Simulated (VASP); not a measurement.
Write the native input for VASP 6.6.1 that does the following.

```
Task                   : electric field gradients
Functional             : LDA
Potentials or basis    : VASP PAW LDA potentials, release 64 (La, Zn)
Cutoff                 : 400 eV
k mesh                 : 9 × 9 × 9
Occupations            : fermi-dirac, width 0.05 eV
Spin                   : no spin polarisation
Dipole correction      : no
Further INCAR settings : ALGO = Normal; EDIFF = 1e-08; NBANDS = 18
```

The structure of LaZn lies in POSCAR:

```
LaZn
1.0
    3.7500000000      0.0000000000      0.0000000000
    0.0000000000      3.7500000000      0.0000000000
    0.0000000000      0.0000000000      3.6750000000
La Zn
1 1
Direct
    0.5000000000      0.5000000000      0.5000000000
    0.0000000000      0.0000000000      0.0000000000
```

This cell differs from its parent crystal: zz strain of -2 %.

The input as run:

INCAR

```
SYSTEM = LaZn
ALGO     = Normal         ! electronic algorithm
EDIFF    = 1E-8           ! SCF threshold, eV
ENCUT    = 400            ! plane-wave cutoff, eV
GGA_COMPAT= .False.      
ISIF     = 2              ! what is computed and relaxed
ISMEAR   = -1             ! smearing method
LASPH    = .True.         ! aspherical terms in the spheres
LCHARG   = .False.        ! write CHGCAR
LEFG     = .True.       
LMAXMIX  = 6              ! l up to which the mixer works
LREAL    = .False.        ! projectors in reciprocal space
LWAVE    = .False.        ! write WAVECAR
NBANDS   = 18             ! bands
NELM     = 200            ! most SCF steps
PREC     = Accurate       ! precision mode
SIGMA    = 0.05           ! smearing width, eV
```

KPOINTS

```
k-points
0
Gamma
  9 9 9
  0 0 0
```

Potentials or basis: VASP PAW LDA potentials, release 64 (La, Zn).

Run with:

```console
$ cat potpaw_LDA.64/La/POTCAR potpaw_LDA.64/Zn/POTCAR > POTCAR
$ mpirun -np 1 vasp_std > vasp.out
```

It gave:

* Pressure: -3.3 GPa
* Band gap on the k mesh: zero (an odd number of electrons rules out a gap without spin polarisation)
* Largest electric field gradient by atom: La +12.8; Zn +0.5 V/Å²

Caveat: the cell differs from its parent crystal (zz strain of -2 %); the cell stands under tension; without QUAD_EFG the Cq values of the log hold for a quadrupole moment of 1 mb, not for the nuclei; spin-orbit coupling is left out, which moves the levels of the heavy elements.

Wall time 24 s on 1 thread of Intel Xeon 8481C (shared host), peak memory 0.18 GiB.
